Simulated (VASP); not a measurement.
# PaSiRh (P-6m2) in VASP: single point with PBEsol

Aim: the single point of PaSiRh with PBEsol.

All numbers are computed with VASP 6.6.1; they aren't measurements. Logs are shortened: lines on timing, memory, paths and dates and some standing lists are left out, and cuts for length are marked.

### 1 The cell of the first run

It takes space group P-6m2 (No. 187, hexagonal). The conventional cell has a = 4.018 Å, b = 4.018 Å, c = 4.328 Å, α = 90.00°, β = 90.00°, γ = 120.00°. Within 4.4 Å of Pa (site symmetry -6m2) lie 6 Rh at 3.17 Å and 6 Si at 3.17 Å and 8 Pa at 4.02 to 4.33 Å. Rh (site symmetry -6m2) has 3 Si at 2.32 Å and 6 Pa at 3.17 Å within 3.2 Å. Si (site symmetry -6m2) has 3 Rh at 2.32 Å and 6 Pa at 3.17 Å within 3.2 Å.

### 2 Single point, PBEsol, collinear spin

File INCAR:

```
SYSTEM = PaSiRh
ALGO = Normal
EDIFF = 1E-6
ENCUT = 520
GGA = PS
ISIF = 2
ISMEAR = 0
ISPIN = 2
LASPH = .TRUE.
LCHARG = .FALSE.
LMAXMIX = 6
LORBIT = 11
LREAL = .FALSE.
LWAVE = .FALSE.
MAGMOM = 2 0 0
NBANDS = 27
NELM = 150
PREC = Accurate
SIGMA = 0.05
```

File KPOINTS:

```
k-points
0
G
  6 6 4
  0 0 0
```

File POSCAR:

```
PaSiRh
1.0
    4.0184299502      0.0000000000      0.0000000000
   -2.0092149752      3.4800624203      0.0000000000
    0.0000000000      0.0000000000      4.3276762684
Pa Rh Si
1 1 1
Direct
    0.0000000000      0.0000000000      0.0000000000
    0.6666666667      0.3333333333      0.5000000000
    0.3333333333      0.6666666667      0.5000000000
```

Potentials or basis: VASP PAW PBE potentials, release 64 (Pa, Rh_pv, Si).

On the command line:

```console
$ cat potpaw_PBE.64/Pa/POTCAR potpaw_PBE.64/Rh_pv/POTCAR potpaw_PBE.64/Si/POTCAR > POTCAR
$ mpirun -np 1 vasp_std > vasp.out
```

OUTCAR:

```text
SYSTEM = PaSiRh
   EDIFF = 1E-6
   ENCUT = 520
   GGA = PS
   ISIF = 2
   ISMEAR = 0
   ISPIN = 2
   LASPH = .TRUE.
   LORBIT = 11
   LREAL = .FALSE.
   NELM = 150
   PREC = Accurate

 ion  position               nearest neighbor table
   1  0.000  0.000  0.000-   2 3.17   3 3.17   2 3.17   3 3.17   2 3.17   2 3.17   3 3.17   3 3.17
                             2 3.17   2 3.17   3 3.17   3 3.17
   2  0.667  0.333  0.500-   3 2.32   3 2.32   3 2.32   1 3.17   1 3.17   1 3.17   1 3.17   1 3.17
                             1 3.17
   3  0.333  0.667  0.500-   2 2.32   2 2.32   2 2.32   1 3.17   1 3.17   1 3.17   1 3.17   1 3.17
                             1 3.17

  LATTYP: Found a hexagonal cell.
 ALAT       =     4.0184299502
 C/A-ratio  =     1.0769570011

  Lattice vectors:

 A1 = (   4.0184299502,   0.0000000000,   0.0000000000)
 A2 = (  -2.0092149752,   3.4800624203,   0.0000000000)
 A3 = (   0.0000000000,   0.0000000000,   4.3276762684)

Analysis of symmetry for initial positions (statically):
=====================================================================
 Subroutine PRICEL returns:
 Original cell was already a primitive cell.

 Routine SETGRP: Setting up the symmetry group for a
 hexagonal supercell.

 Subroutine GETGRP returns: Found 12 space group operations
 (whereof 12 operations were pure point group operations)
 out of a pool of 24 trial point group operations.

The static configuration has the point symmetry D_3h.

Analysis of symmetry for dynamics (positions and initial velocities):
=====================================================================
 Subroutine PRICEL returns:
 Original cell was already a primitive cell.

 Routine SETGRP: Setting up the symmetry group for a
 hexagonal supercell.

 Subroutine GETGRP returns: Found 12 space group operations
 (whereof 12 operations were pure point group operations)
 out of a pool of 24 trial point group operations.

The dynamic configuration has the point symmetry D_3h.

Analysis of structural, dynamic, and magnetic symmetry:
=====================================================================
 Subroutine PRICEL returns:
 Original cell was already a primitive cell.

 Routine SETGRP: Setting up the symmetry group for a
 hexagonal supercell.

 Subroutine GETGRP returns: Found 12 space group operations
 (whereof 12 operations were pure point group operations)
 out of a pool of 24 trial point group operations.

The overall configuration has the point symmetry D_3h.

 Subroutine INISYM returns: Found 12 space group operations
 (whereof 12 operations are pure point group operations),
 and found     1 'primitive' translations

----------------------------------------------------------------------------------------

                                     Primitive cell

  volume of cell :      60.5199

  direct lattice vectors                    reciprocal lattice vectors
     4.018429950  0.000000000  0.000000000     0.248853411  0.143675584  0.000000000
    -2.009214975  3.480062420  0.000000000     0.000000000  0.287351168  0.000000000
     0.000000000  0.000000000  4.327676268     0.000000000  0.000000000  0.231070888

  length of vectors
     4.018429950  4.018429950  4.327676268     0.287351168  0.287351168  0.231070888

  position of ions in fractional coordinates (direct lattice)
     0.000000000  0.000000000  0.000000000
     0.666666667  0.333333333  0.500000000
     0.333333333  0.666666667  0.500000000

  ion indices of the primitive-cell ions
   primitive index   ion index
                 1           1
                 2           2
                 3           3

----------------------------------------------------------------------------------------

 KPOINTS: k-points

Automatic generation of k-mesh.
 Grid dimensions read from file:
 generate k-points for:    6    6    4

 Generating k-lattice:

  Cartesian coordinates                     Fractional coordinates (reciprocal lattice)
     0.041475569  0.023945931  0.000000000     0.166666667 -0.000000000  0.000000000
     0.000000000  0.047891861  0.000000000     0.000000000  0.166666667  0.000000000
     0.000000000  0.000000000  0.057767722     0.000000000  0.000000000  0.250000000

  Length of vectors
     0.047891861  0.047891861  0.057767722

  Shift w.r.t. Gamma in fractional coordinates (k-lattice)
     0.000000000  0.000000000  0.000000000

 Subroutine IBZKPT returns following result:
 ===========================================

 Found     21 irreducible k-points:

 Following reciprocal coordinates:
            Coordinates               Weight
  0.000000  0.000000  0.000000      1.000000
  0.166667 -0.000000  0.000000      6.000000
  0.333333 -0.000000  0.000000      6.000000
  0.500000 -0.000000  0.000000      3.000000
  0.166667  0.166667  0.000000      6.000000
  0.333333  0.166667  0.000000     12.000000
[... 13 lines left out ...]
  0.333333  0.166667  0.500000     12.000000
  0.333333  0.333333  0.500000      2.000000
   k-points           NKPTS =     21   k-points in BZ     NKDIM =     21   number of bands    NBANDS=     27
   number of dos      NEDOS =    301   number of ions     NIONS =      3
   total plane-waves  NPLWV =  28800
   dimension x,y,z NGX =    30 NGY =   30 NGZ =   32
   dimension x,y,z NGXF=    60 NGYF=   60 NGZF=   64
   ions per type =               1   1   1
   NGX,Y,Z   is equivalent  to a cutoff of  12.41, 12.41, 12.29 a.u.
   NGXF,Y,Z  is equivalent  to a cutoff of  24.82, 24.82, 24.59 a.u.
 SYSTEM =  PaSiRh
   PREC   = accura    normal or accurate (medium, high low for compatibility)
   ISTART =      0    job   : 0-new  1-cont  2-samecut
   ICHARG =      2    charge: 1-file 2-atom 10-const
   ISPIN  =      2    spin polarized calculation?
   LNONCOLLINEAR =      F non collinear calculations
   LSORBIT =      F    spin-orbit coupling
   LASPH  =      T    aspherical Exc in radial PAW
   ENCUT  =  520.0 eV  38.22 Ry    6.18 a.u.   7.47  7.47  8.05*2*pi/ulx,y,z
   NELM   =    150;   NELMIN=  2; NELMDL= -5     # of ELM steps
   EDIFF  = 0.1E-05   stopping-criterion for ELM
   LREAL  =      F    real-space projection
   EDIFFG = 0.1E-04   stopping-criterion for IOM
   NSW    =      0    number of steps for IOM
   IBRION =     -1    ionic relax: 0-MD 1-quasi-New 2-CG
   NFREE  =      0    steps in history (QN), initial steepest desc. (CG)
   ISIF   =      2    stress and relaxation
   ISYM   =      2    0-nonsym 1-usesym 2-fastsym
   POTIM  = 0.5000    time-step for ionic-motion
   TEBEG  =    0.0;   TEEND  =   0.0 temperature during run
   PSTRESS=    0.0 pullay stress
   NELECT =      32.0000    total number of electrons
   NUPDOWN=      -1.0000    fix difference up-down
   EMIN   =  10.00;   EMAX   =-10.00  energy-range for DOS
[... 5 lines left out ...]
     AMIX     =   0.40;   BMIX     =  1.00
     AMIX_MAG =   1.60;   BMIX_MAG =  1.00
  volume/ion in A,a.u.               =      20.17       136.14
  Fermi-wavevector in a.u.,A,eV,Ry     =   1.323809  2.501637 23.843816  1.752471
  Thomas-Fermi vector in A             =   2.453390
   LORBIT       =     11    0 simple, 1 ext, 2 COOP (PROOUT), +10 PAW based schemes
   GGA     = PS    functional components
   LHFCALC =     F    Hartree Fock is set to
   AEXX    =    0.0000 exact exchange contribution
   IVDW    =     0    specifies the selected vdW correction
   LEPSILON=     F    determine dielectric tensor
   LRPA    =     F    only Hartree local field effects (RPA)
 spin polarized calculation
 Gauss-broadening in eV      SIGMA  =   0.05
  energy-cutoff  :      520.00
  volume of cell :       60.52
 maximum number of plane-waves:      1660
 NGX is ok and might be reduce to    30
   NGX = 15   NGY = 15   NGZ = 17

 number of electron      32.0000009 magnetization       0.0021617

 number of electron      32.0000009 magnetization      -0.0000819

 Free energy of the ion-electron system (eV)
  ---------------------------------------------------
  ext. energy  EPLUGINS =         0.00000000
  ---------------------------------------------------
  free energy    TOTEN  =       -26.10778917 eV

  energy without entropy =      -26.10570885  energy(sigma->0) =      -26.10674901

 E-fermi :   9.9163     XC(G=0): -11.7357

 val. band max:        9.9121447441   @ k =   0.0000   0.0000   0.5000
 cond. band min:       9.9949152897   @ k =   0.3333  -0.0000   0.2500
 fundamental gap:      0.0827705456
 Fermi energy:         9.9163120356

 spin component 1

 k-point     1 :       0.0000    0.0000    0.0000
  band No.  band energies     occupation
      1     -36.4830      1.00000
      2     -36.4830      1.00000
      3     -36.3180      1.00000
      4     -32.4652      1.00000
      5      -8.7895      1.00000
      6      -8.5260      1.00000
[... 19 lines left out ...]
     26      13.3568      0.00000
     27      14.2652      0.00000

 k-point     2 :       0.1667   -0.0000    0.0000
  band No.  band energies     occupation
      1     -36.4851      1.00000
      2     -36.4834      1.00000
      3     -36.3178      1.00000
      4     -32.4586      1.00000
      5      -8.7724      1.00000
      6      -8.6899      1.00000
[... 19 lines left out ...]
     26      14.2997      0.00000
     27      14.6322      0.00000

 k-point     3 :       0.3333   -0.0000    0.0000
  band No.  band energies     occupation
      1     -36.4893      1.00000
      2     -36.4842      1.00000
      3     -36.3174      1.00000
      4     -32.4453      1.00000
      5      -8.9929      1.00000
      6      -8.7378      1.00000
[... 503 lines left out ...]
  band No.  band energies     occupation
      1     -36.4892      1.00000
      2     -36.4854      1.00000
      3     -36.3188      1.00000
      4     -32.4362      1.00000
      5      -8.9991      1.00000
      6      -8.9321      1.00000
[... 19 lines left out ...]
     26      15.1507      0.00000
     27      15.5568      0.00000

 k-point    21 :       0.3333    0.3333    0.5000
  band No.  band energies     occupation
      1     -36.4883      1.00000
      2     -36.4873      1.00000
      3     -36.3185      1.00000
      4     -32.4337      1.00000
      5      -8.9322      1.00000
      6      -8.9101      1.00000
[... 19 lines left out ...]
     26      15.4657      0.00000
     27      15.5441      0.00000
 Fermi energy:         9.9163120356

 spin component 2

 k-point     1 :       0.0000    0.0000    0.0000
  band No.  band energies     occupation
      1     -36.4830      1.00000
      2     -36.4830      1.00000
      3     -36.3180      1.00000
      4     -32.4653      1.00000
      5      -8.7895      1.00000
      6      -8.5260      1.00000
[... 19 lines left out ...]
     26      13.3568      0.00000
     27      14.2652      0.00000

 k-point     2 :       0.1667   -0.0000    0.0000
  band No.  band energies     occupation
      1     -36.4851      1.00000
      2     -36.4834      1.00000
      3     -36.3178      1.00000
      4     -32.4587      1.00000
      5      -8.7724      1.00000
      6      -8.6898      1.00000
[... 19 lines left out ...]
     26      14.2996      0.00000
     27      14.6322      0.00000

 k-point     3 :       0.3333   -0.0000    0.0000
  band No.  band energies     occupation
      1     -36.4893      1.00000
      2     -36.4842      1.00000
      3     -36.3174      1.00000
      4     -32.4454      1.00000
      5      -8.9929      1.00000
      6      -8.7378      1.00000
[... 504 lines left out ...]
      1     -36.4892      1.00000
      2     -36.4854      1.00000
      3     -36.3188      1.00000
      4     -32.4362      1.00000
      5      -8.9991      1.00000
      6      -8.9320      1.00000
[... 19 lines left out ...]
     26      15.1507      0.00000
     27      15.5568      0.00000

 k-point    21 :       0.3333    0.3333    0.5000
  band No.  band energies     occupation
      1     -36.4883      1.00000
      2     -36.4873      1.00000
      3     -36.3185      1.00000
      4     -32.4338      1.00000
      5      -8.9322      1.00000
      6      -8.9101      1.00000
[... 19 lines left out ...]
     26      15.4657      0.00000
     27      15.5440      0.00000

------------------------ aborting loop because EDIFF is reached ----------------------------------------

  FORCE on cell =-STRESS in cart. coord.  units (eV):
  Direction    XX          YY          ZZ          XY          YZ          ZX
  --------------------------------------------------------------------------------------
  -------------------------------------------------------------------------------------
  Total       -0.7169218     -0.7169218     -7.0208654      0.0000000      0.0000000      0.0000000
  in kB      -18.9794737    -18.9794737   -185.8673155      0.0000000      0.0000000      0.0000000
  external PRESSURE =     -74.6087543 kB  Pullay stress =       0.0000000 kB

 VOLUME and BASIS-vectors are now :
 -----------------------------------------------------------------------------
  energy-cutoff  :      520.00
  volume of cell :       60.52
      direct lattice vectors                 reciprocal lattice vectors
     4.018429950  0.000000000  0.000000000     0.248853411  0.143675584  0.000000000
    -2.009214975  3.480062420  0.000000000     0.000000000  0.287351168  0.000000000
     0.000000000  0.000000000  4.327676268     0.000000000  0.000000000  0.231070888

 POSITION                                       TOTAL-FORCE (eV/Angst)
 -----------------------------------------------------------------------------------
      0.00000      0.00000      0.00000        -0.000000      0.000000      0.000000
      2.00921      1.16002      2.16384        -0.000000      0.000000      0.000000
     -0.00000      2.32004      2.16384         0.000000     -0.000000      0.000000
 -----------------------------------------------------------------------------------
    total drift:                                0.000001     -0.000001      0.000000

  FREE ENERGIE OF THE ION-ELECTRON SYSTEM (eV)
  ---------------------------------------------------
  free  energy   TOTEN  =       -26.1077891723 eV

  energy  without entropy=      -26.1057088531  energy(sigma->0) =      -26.10674901

 total charge

# of ion       s       p       d       f       tot
--------------------------------------------------
    1        2.161   5.901   1.116   1.215  10.393
    2        0.467   6.320   7.262   0.000  14.050
    3        0.767   0.919   0.000   0.000   1.686
--------------------------------------------------
tot          3.395  13.141   8.378   1.215  26.128

 magnetization (x)

# of ion       s       p       d       f       tot
--------------------------------------------------
    1       -0.000  -0.000  -0.000  -0.000  -0.000
    2        0.000  -0.000   0.000   0.000   0.000
    3        0.000   0.000   0.000   0.000   0.000
--------------------------------------------------
tot          0.000  -0.000   0.000  -0.000  -0.000
```

Run time: 51 s. Hardware: 1 thread of Intel Xeon 6975P-C (Granite Rapids), shared host; peak memory 0.24 GiB.

What came out:

```yaml
Free_energy: -26.1078 eV
Pressure: -7.5 GPa
Band_gap_on_the_k_mesh: zero (filled and empty bands overlap)
Net_moment: 0.00 μB per cell
Valence_electrons_inside_the_program's_atomic_spheres: Pa 10.39; Rh 14.05; Si 1.69
```

Levels at points of the mesh, in eV from the Fermi level:
Spin up:
```
           k point  band 13  band 14  band 15  band 16  band 17  band 18  band 19  band 20
(0.00, 0.00, 0.00)    -2.72    -0.82    -0.47     0.32     0.32     0.91     0.91     1.13
(0.50, 0.00, 0.00)    -2.90    -2.60    -0.50    -0.18     0.29     0.34     0.61     0.87
(0.00, 0.00, 0.50)    -2.90    -2.03     0.00     0.28     0.28     0.83     0.85     0.85
(0.50, 0.00, 0.50)    -2.50    -1.93    -1.49    -0.87     0.26     0.57     0.67     0.67
```
Spin down:
```csv
k point,band 14,band 15,band 16,band 17,band 18,band 19
"(0.00, 0.00, 0.00)",-0.82,-0.47,0.32,0.32,0.91,0.91
"(0.50, 0.00, 0.00)",-2.60,-0.50,-0.18,0.29,0.34,0.61
"(0.00, 0.00, 0.50)",-2.03,0.00,0.28,0.28,0.83,0.85
"(0.50, 0.00, 0.50)",-1.93,-1.49,-0.87,0.26,0.57,0.67
```

Caveat: the k points lie up to 0.36 Å⁻¹ apart, too coarse for converged energies and pressures of a metal; the PAW data sets were made with another functional, which shifts forces and pressure a little; spin-orbit coupling is left out, which moves the levels of the heavy elements.

The gap in the log of VASP goes by the Fermi energy; the results here count the filled bands.